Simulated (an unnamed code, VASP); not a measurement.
# One calculation of HfTiTe2S2, two programs

Contents of INCAR:

```
PREC = Accurate
ENCUT = 400
EDIFF = 1E-6
ISMEAR = 0
SIGMA = 0.05
LREAL = F
LASPH = T
NELM = 120
ALGO = Normal
ISIF = 2
LWAVE = F
LCHARG = T
LDIPOL = T
IDIPOL = 3
DIPOL = 0.5 0.5 0.406
GGA = PE
IVDW = 12
LELF = T
LVHAR = T
LVACPOTAV = T
NBANDS = 32
GGA_COMPAT = F
NELMDL = -8
```

The input KPOINTS:

```
regular mesh
0
Gamma
  9 9 1
```

The input POSCAR:

```
HfTiTe2S2
1.0
    3.6527202394      0.0000000000      0.0000000000
   -1.8263601197      3.1633485202      0.0000000000
    0.0000000000      0.0000000000     23.9947258094
Ti Te Hf S
1 2 1 2
Direct
    0.0000000000      0.0000000000      0.2622203782
    0.3333333333      0.6666666667      0.3368995427
    0.3333333333      0.6666666667      0.1875412137
   -0.3333333333      0.3333333333      0.5492569111
    0.0000000000      1.0000000000      0.6099142756
    0.3333333333      0.6666666667      0.4885995467
```

Input for the unnamed code:

```yaml
crystal:
  lattice:
    - [3.6527202394, 0.0, 0.0]
    - [-1.8263601197, 3.1633485202, 0.0]
    - [0.0, 0.0, 23.9947258094]
  atoms:
    - { symbol: Ti, position: [0.0, 0.0, 0.2622203782] }
    - { symbol: Te, position: [0.3333333333, 0.6666666667, 0.3368995427] }
    - { symbol: Te, position: [0.3333333333, 0.6666666667, 0.1875412137] }
    - { symbol: Hf, position: [-0.3333333333, 0.3333333333, 0.5492569111] }
    - { symbol: S, position: [0.0, 1.0, 0.6099142756] }
    - { symbol: S, position: [0.3333333333, 0.6666666667, 0.4885995467] }
basis:
  ecutwfc: 420
kpoints:
  mp_grid: { grid: [9, 9, 1] }
hamiltonian:
  xc: pbe
  dispersion: d3bj
scf:
  occupations: { method: gaussian, width: 0.05 }
output:
  forces: true
  eigenvalues: true
efield:
  axis: 3
  dipole_correction: true
  ramp_width: 0.04
```

Alike in both runs: task single point; functional PBE; dispersion D3(BJ); k mesh 9 × 9 × 1; occupations gaussian, width 0.05 eV; no spin polarisation.

|  | VASP | unnamed code |
| --- | --- | --- |
| version | VASP 6.6.1 | unnamed code |
| potentials or method | VASP PAW PBE potentials, release 64 (Ti_sv, Te, Hf_pv, S), cutoff 400 eV | scalar-relativistic, plane waves, PAW |
| valence electrons in the cell | 46 | 82 |

```tsv
	VASP	unnamed code	unnamed code less VASP
gap on the k mesh at the Fermi level (eV)	none	none	-
rms of the force components (eV/Å)	0.099	0.078	-0.0207
work function, face that differs most (eV)	5.17	5.16	-0.010
```

Atom by atom the forces differ by 0.022 eV/Å (rms over components). A gap of «none» marks a metal or a gap that the smearing closes. VASP's potentials hold 46 valence electrons a cell and the unnamed code's 82, so a difference there can come from the potentials and not from the codes.

Spin-orbit coupling is off throughout.

Cost of the runs:

- unnamed code: 14 s of wall time on 1 thread of an Arm Neoverse V2, started by `dft run input.yaml --threads 1 --pin off --max-ram 3072MiB --backend cpu --events-out ev --progress --plain --runs-dir out`.

Each run was timed once on a host shared with other jobs, which can slow it. A time includes anything else that the run computed. The unnamed code was a development build.
